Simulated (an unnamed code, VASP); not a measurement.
# Two plane-wave programs on Mg2CdO3

```xyz
6
Lattice="3.1181 0.0000 0.0000 -1.5590 2.7004 0.0000 0.0000 0.0000 7.7863" Properties=species:S:1:pos:R:3 pbc="T T T"
Mg    1.5590    0.9001    6.5696
Mg    0.0000    1.8002    1.2167
Cd    0.0000    0.0000    3.8931
O     0.0000    1.8002    5.4112
O     1.5590    0.9001    2.3751
O     0.0000    0.0000    0.0000
```

Alike in both runs: task relaxation of cell and atoms; functional PBE; k mesh 12 × 12 × 4; occupations gaussian, width 0.02 eV; no spin polarisation.

```csv
,VASP,unnamed code
version,VASP 6.6.1,unnamed code
potentials or method,"VASP PAW PBE potentials, release 64 (Mg, Cd, O)","scalar-relativistic, plane waves, PAW"
plane-wave cutoff (eV),600,420
valence electrons in the cell,34,58
```

|  | VASP | unnamed code | unnamed code less VASP |
| --- | --- | --- | --- |
| gap on the k mesh at the Fermi level, each at its own relaxed structure (eV) | 1.91 | 1.95 | +0.036 |
| relaxed volume (Å³/atom) | 10.91 | 10.93 | +0.014 |
| relaxed length of the cell vector where the two differ most in proportion (Å) | 3.115 | 3.118 | +0.0029 |

VASP's potentials hold 34 valence electrons a cell and the unnamed code's 58, so a difference there can come from the potentials and not from the codes.

How long it took:

|  | VASP | unnamed code |
| --- | --- | --- |
| wall time | not given | 34 s |
| run on | 1 core | 1 thread |
| processor | Intel Xeon Platinum 8488C (Sapphire Rapids) | Arm Neoverse N1 |
| launch command | `mpirun -np 1 vasp_std > vasp.out` | `dft run input.yaml --threads 1 --pin off --max-ram 2560MiB --backend cpu --events-out ev --progress --plain --runs-dir out` |

Each run was timed once on a shared host, so it is rough. The unnamed code's time covers its whole relaxation, of 2 steps. The unnamed code was a development build.
